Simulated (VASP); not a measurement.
# CoSn2 (I4/mcm) in VASP: notebook, part 2 of 2

VASP 6.6.1. The steps go on from the part before.

## Step 3: Single point, PBEsol

This run uses another cell than the first one, of 17.20 Å³/atom.

The input, INCAR:

```
ALGO = Fast
EDIFF = 1E-6
ENCUT = 520
GGA = PS
ISIF = 2
ISMEAR = 0
LASPH = True
LCHARG = False
LREAL = False
LWAVE = False
NBANDS = 46
NELM = 100
PREC = Accurate
SIGMA = 0.1
```

The input, KPOINTS:

```
k-points
0
Gamma
  8 8 8
```

The input, POSCAR:

```
CoSn2
1.0
   -3.1084717260      3.1084717260      2.6695253727
    3.1084717260     -3.1084717260      2.6695253727
    3.1084717260      3.1084717260     -2.6695253727
Co Sn
2 4
Direct
    0.2500000000      0.2500000000      0.0000000000
    0.7500000000      0.7500000000      0.0000000000
    0.6659958460      0.1659958460      0.8319916920
    0.1659958460      0.3340041540      0.5000000000
    0.3340041540      0.8340041540      0.1680083080
    0.8340041540      0.6659958460      0.5000000000
```

Potentials or basis: VASP PAW PBE potentials, release 64 (Co, Sn_d).

Launch:

```bash
cat potpaw_PBE.64/Co/POTCAR potpaw_PBE.64/Sn_d/POTCAR > POTCAR
mpirun -np 1 vasp_std > vasp.out
```

OUTCAR:

```text
EDIFF = 1E-6
   ENCUT = 520
   GGA = PS
   ISIF = 2
   ISMEAR = 0
   LASPH = True
   LREAL = False
   NELM = 100
   PREC = Accurate

 ion  position               nearest neighbor table
   1  0.250  0.250  0.000-   2 2.67   2 2.67   3 2.68   4 2.68   5 2.68   4 2.68   3 2.68   5 2.68
                             6 2.68   6 2.68
   2  0.750  0.750  0.000-   1 2.67   1 2.67   3 2.68   5 2.68   6 2.68   6 2.68   3 2.68   5 2.68
                             4 2.68   4 2.68
   3  0.666  0.166  0.832-   1 2.68   2 2.68   1 2.68   2 2.68   5 2.92   5 3.05   5 3.05   4 3.28
                             6 3.28   6 3.28   4 3.28   6 3.37   4 3.37   4 3.37   6 3.37
   4  0.166  0.334  0.500-   1 2.68   1 2.68   2 2.68   2 2.68   6 2.92   6 3.05   6 3.05   5 3.28
                             3 3.28   5 3.28   3 3.28   3 3.37   5 3.37   3 3.37   5 3.37
   5  0.334  0.834  0.168-   1 2.68   2 2.68   1 2.68   2 2.68   3 2.92   3 3.05   3 3.05   6 3.28
                             4 3.28   6 3.28   4 3.28   4 3.37   6 3.37   6 3.37   4 3.37
   6  0.834  0.666  0.500-   2 2.68   2 2.68   1 2.68   1 2.68   4 2.92   4 3.05   4 3.05   5 3.28
                             3 3.28   5 3.28   3 3.28   5 3.37   3 3.37   3 3.37   5 3.37

  LATTYP: Found a body centered tetragonal cell.
 ALAT       =     6.2169434520
 C/A-ratio  =     0.8587903021

  Lattice vectors:

 A1 = (  -3.1084717260,   3.1084717260,   2.6695253727)
 A2 = (   3.1084717260,  -3.1084717260,   2.6695253727)
 A3 = (   3.1084717260,   3.1084717260,  -2.6695253727)

Analysis of symmetry for initial positions (statically):
=====================================================================
 Subroutine PRICEL returns:
 Original cell was already a primitive cell.

 Routine SETGRP: Setting up the symmetry group for a
 body centered tetragonal supercell.

 Subroutine GETGRP returns: Found 16 space group operations
 (whereof  8 operations were pure point group operations)
 out of a pool of 16 trial point group operations.

The static configuration has the point symmetry C_4h.
 The point group associated with its full space group is D_4h.

Analysis of symmetry for dynamics (positions and initial velocities):
=====================================================================
 Subroutine PRICEL returns:
 Original cell was already a primitive cell.

 Routine SETGRP: Setting up the symmetry group for a
 body centered tetragonal supercell.

 Subroutine GETGRP returns: Found 16 space group operations
 (whereof  8 operations were pure point group operations)
 out of a pool of 16 trial point group operations.

The dynamic configuration has the point symmetry C_4h.
 The point group associated with its full space group is D_4h.

 Subroutine INISYM returns: Found 16 space group operations
 (whereof  8 operations are pure point group operations),
 and found     1 'primitive' translations

----------------------------------------------------------------------------------------

                                     Primitive cell

  volume of cell :     103.1782

  direct lattice vectors                    reciprocal lattice vectors
    -3.108471726  3.108471726  2.669525373     0.000000000  0.160850747  0.187299212
     3.108471726 -3.108471726  2.669525373     0.160850747  0.000000000  0.187299212
     3.108471726  3.108471726 -2.669525373     0.160850747  0.160850747  0.000000000

  length of vectors
[... 48 lines left out ...]
  0.125000  0.000000 -0.000000      8.000000
  0.250000  0.000000 -0.000000      8.000000
  0.375000  0.000000 -0.000000      8.000000
  0.500000  0.000000 -0.000000      4.000000
  0.125000  0.125000 -0.000000      8.000000
[... 16 lines left out ...]
  0.250000  0.125000  0.125000     16.000000
  0.375000  0.125000  0.125000      8.000000
 [... further k-points ...]
   k-points           NKPTS =     59   k-points in BZ     NKDIM =     59   number of bands    NBANDS=     46
   number of dos      NEDOS =    301   number of ions     NIONS =      6
   total plane-waves  NPLWV =  64000
   dimension x,y,z NGX =    40 NGY =   40 NGZ =   40
   dimension x,y,z NGXF=    80 NGYF=   80 NGZF=   80
   ions per type =               2   4
   NGX,Y,Z   is equivalent  to a cutoff of  12.93, 12.93, 12.93 a.u.
   NGXF,Y,Z  is equivalent  to a cutoff of  25.86, 25.86, 25.86 a.u.
 SYSTEM =  unknown system
   PREC   = accura    normal or accurate (medium, high low for compatibility)
   ISTART =      0    job   : 0-new  1-cont  2-samecut
   ICHARG =      2    charge: 1-file 2-atom 10-const
   ISPIN  =      1    spin polarized calculation?
   LNONCOLLINEAR =      F non collinear calculations
   LSORBIT =      F    spin-orbit coupling
   LASPH  =      T    aspherical Exc in radial PAW
   ENCUT  =  520.0 eV  38.22 Ry    6.18 a.u.   9.56  9.56  9.56*2*pi/ulx,y,z
   NELM   =    100;   NELMIN=  2; NELMDL= -5     # of ELM steps
   EDIFF  = 0.1E-05   stopping-criterion for ELM
   LREAL  =      F    real-space projection
   EDIFFG = 0.1E-04   stopping-criterion for IOM
   NSW    =      0    number of steps for IOM
   IBRION =     -1    ionic relax: 0-MD 1-quasi-New 2-CG
   NFREE  =      0    steps in history (QN), initial steepest desc. (CG)
   ISIF   =      2    stress and relaxation
   ISYM   =      2    0-nonsym 1-usesym 2-fastsym
   POTIM  = 0.5000    time-step for ionic-motion
   TEBEG  =    0.0;   TEEND  =   0.0 temperature during run
   PSTRESS=    0.0 pullay stress
   NELECT =      74.0000    total number of electrons
   NUPDOWN=      -1.0000    fix difference up-down
   EMIN   =  10.00;   EMAX   =-10.00  energy-range for DOS
   EFERMI =   0.00;   METHOD = LEGACY
   ISMEAR =     0;   SIGMA  =   0.10  broadening in eV -4-tet -1-fermi 0-gaus
   EFERMI_NEDOS =   21; number of points for ismear=-14 and -15
   IALGO  =     68    algorithm
   IMIX   =      4    mixing-type and parameters
     AMIX     =   0.40;   BMIX     =  1.00
     AMIX_MAG =   1.60;   BMIX_MAG =  1.00
  volume/ion in A,a.u.               =      17.20       116.05
  Fermi-wavevector in a.u.,A,eV,Ry     =   1.465400  2.769204 29.217102  2.147396
  Thomas-Fermi vector in A             =   2.581261
   LORBIT       =      0    0 simple, 1 ext, 2 COOP (PROOUT), +10 PAW based schemes
   GGA     = PS    functional components
   LHFCALC =     F    Hartree Fock is set to
   AEXX    =    0.0000 exact exchange contribution
   IVDW    =     0    specifies the selected vdW correction
   LEPSILON=     F    determine dielectric tensor
   LRPA    =     F    only Hartree local field effects (RPA)
 non-spin polarized calculation
 RMM-DIIS sequential band-by-band and
 Gauss-broadening in eV      SIGMA  =   0.10
  energy-cutoff  :      520.00
  volume of cell :      103.18
 maximum number of plane-waves:      2814
 NGX is ok and might be reduce to    40
   NGX = 19   NGY = 19   NGZ = 19

 number of electron      73.9999994 magnetization

 Free energy of the ion-electron system (eV)
  ---------------------------------------------------
  ext. energy  EPLUGINS =         0.00000000
  ---------------------------------------------------
  free energy    TOTEN  =       -33.25840738 eV

  energy without entropy =      -33.24313965  energy(sigma->0) =      -33.25077352

 E-fermi :  11.3451     XC(G=0): -12.2692

 val. band max:       11.3231234777   @ k =  -0.2500   0.3750   0.2500
 cond. band min:      11.3502777117   @ k =  -0.2500   0.2500   0.1250
 fundamental gap:      0.0271542340
 Fermi energy:        11.3450514860

 k-point     1 :       0.0000    0.0000    0.0000
  band No.  band energies     occupation
      1     -10.2012      2.00000
      2     -10.1755      2.00000
      3     -10.1448      2.00000
      4     -10.1448      2.00000
      5     -10.1439      2.00000
      6     -10.1428      2.00000
[... 1165 lines left out ...]
     45      15.7443      0.00000
     46      15.7443      0.00000

 [... further k-points ...]
[... 5 lines left out ...]
  --------------------------------------------------------------------------------------
  -------------------------------------------------------------------------------------
  Total        2.5374417      2.5374417      2.5583522      0.0000000      0.0000000      0.0000000
  in kB       39.4020456     39.4020456     39.7267486      0.0000000      0.0000000      0.0000000
  external PRESSURE =      39.5102799 kB  Pullay stress =       0.0000000 kB

 VOLUME and BASIS-vectors are now :
 -----------------------------------------------------------------------------
  energy-cutoff  :      520.00
  volume of cell :      103.18
      direct lattice vectors                 reciprocal lattice vectors
    -3.108471726  3.108471726  2.669525373     0.000000000  0.160850747  0.187299212
     3.108471726 -3.108471726  2.669525373     0.160850747  0.000000000  0.187299212
     3.108471726  3.108471726 -2.669525373     0.160850747  0.160850747  0.000000000

 POSITION                                       TOTAL-FORCE (eV/Angst)
 -----------------------------------------------------------------------------------
      0.00000      0.00000      1.33476         0.000000      0.000000      0.000000
      0.00000      0.00000      4.00429         0.000000      0.000000      0.000000
      1.03199      4.14046      0.00000         0.002688      0.002688      0.000000
      2.07648      1.03199      0.00000        -0.002688      0.002688      0.000000
      2.07648     -1.03199      2.66953        -0.002688     -0.002688     -0.000000
      1.03199      2.07648      2.66953         0.002688     -0.002688     -0.000000
 -----------------------------------------------------------------------------------
    total drift:                               -0.000000     -0.000000      0.000000

  FREE ENERGIE OF THE ION-ELECTRON SYSTEM (eV)
  ---------------------------------------------------
  free  energy   TOTEN  =       -33.2584073817 eV

  energy  without entropy=      -33.2431396484  energy(sigma->0) =      -33.25077352
```

It took 2.9 min on 1 thread of AMD EPYC 9R45 (Zen 5), shared host; peak memory 0.35 GiB.

Results:

* Free energy: -33.2584 eV
* Pressure: 4.0 GPa
* Largest force: 0.004 eV/Å
* Band gap on the k mesh: zero (bands 37 and 38 overlap by 1.76 eV)

Forces in eV/Å, atoms in the order of the input:
```
Co   0.000  0.000  0.000
Co   0.000  0.000  0.000
Sn   0.003  0.003  0.000
Sn  -0.003  0.003  0.000
Sn  -0.003 -0.003  0.000
Sn   0.003 -0.003  0.000
```

Caveat: the cell stands under pressure; the PAW data sets were made with another functional, which shifts forces and pressure a little; spin-orbit coupling is left out, which moves the levels of the heavy elements; the run has no spin polarisation. Spin polarisation is off, so any magnetic state and its effect on volume and gap are missing.

## Step 4: Single point, PBEsol

This run uses another cell than the first one, of 17.59 Å³/atom.

The input, INCAR:

```
  PREC = Accurate
  ENCUT = 520
  EDIFF = 1E-6
  ISMEAR = 0
  SIGMA = 0.1
  LREAL = F
  LASPH = T
  NELM = 100
  ALGO = Fast
  ISIF = 2
  LWAVE = F
  LCHARG = F
  GGA = PS
  NBANDS = 46
```

The input, KPOINTS:

```
Automatic mesh
0
Gamma
  8 8 8
```

The input, POSCAR:

```
CoSn2
1.0
   -3.1314814424      3.1314814424      2.6908336421
    3.1314814424     -3.1314814424      2.6908336421
    3.1314814424      3.1314814424     -2.6908336421
Co Sn
2 4
Direct
    0.2500000000      0.2500000000      0.0000000000
    0.7500000000      0.7500000000      0.0000000000
    0.6662315288      0.1662315288      0.8324630576
    0.1662315288      0.3337684712      0.5000000000
    0.3337684712      0.8337684712      0.1675369424
    0.8337684712      0.6662315288      0.5000000000
```

Launch:

```bash
cat potpaw_PBE.64/Co/POTCAR potpaw_PBE.64/Sn_d/POTCAR > POTCAR
mpirun -np 1 vasp_std > vasp.out
```

Wall time 2.9 min (1 thread of AMD EPYC 9R45 (Zen 5), shared host); peak memory 0.36 GiB.

Results (log left out):

- Free energy: -33.2953 eV
- Pressure: 0.9 GPa
- Largest force: 0.004 eV/Å
- Band gap on the k mesh: zero (bands 37 and 38 overlap by 1.68 eV)

Forces in eV/Å, atoms in the order of the input:
```
Co   0.000  0.000  0.000
Co   0.000  0.000  0.000
Sn   0.003  0.003  0.000
Sn  -0.003  0.003  0.000
Sn  -0.003 -0.003  0.000
Sn   0.003 -0.003  0.000
```

Levels at points of the mesh, in eV from the Fermi level:
| k point | band 34 | band 35 | band 36 | band 37 | band 38 | band 39 | band 40 | band 41 |
| --- | --- | --- | --- | --- | --- | --- | --- | --- |
| (0.00, 0.00, 0.00) | -1.36 | -1.16 | -1.08 | -0.60 | -0.60 | 0.43 | 0.52 | 0.52 |
| (0.50, 0.00, 0.00) | -1.05 | -0.73 | -0.73 | 0.22 | 0.22 | 2.01 | 2.01 | 3.33 |
| (0.50, 0.50, 0.00) | -1.14 | -1.09 | -0.72 | -0.59 | 0.74 | 0.87 | 1.47 | 2.99 |
| (0.50, 0.50, 0.50) | -0.70 | -0.70 | 0.27 | 0.29 | 1.67 | 2.71 | 2.72 | 2.72 |

Caveat: the PAW data sets were made with another functional, which shifts forces and pressure a little; spin-orbit coupling is left out, which moves the levels of the heavy elements; the run has no spin polarisation.

## Step 5: Summary

| cell | gap on the mesh (eV) | pressure (GPa) |
| --- | --- | --- |
| a = 5.057 Å, angles 105.6, 105.6, 117.5°, 6 atoms | none | 11.9 |
| a = 5.143 Å, angles 105.6, 105.6, 117.5°, 6 atoms | none | 4.0 |
| a = 5.182 Å, angles 105.6, 105.6, 117.4°, 6 atoms | none | 0.9 |

Alike in all rows: task single point; level PBEsol; potentials or basis VASP PAW PBE potentials, release 64 (Co, Sn_d); no spin polarisation; k mesh 8 × 8 × 8; cutoff (eV) 520; smearing gaussian 0.1 eV.

Caveats: the PAW data sets were made with another functional, which shifts forces and pressure a little; spin-orbit coupling is left out, which moves the levels of the heavy elements; the run has no spin polarisation; the cell stands under pressure (at least some runs).

Total energies depend on the potentials used, so only differences within one code and one set of settings carry meaning.
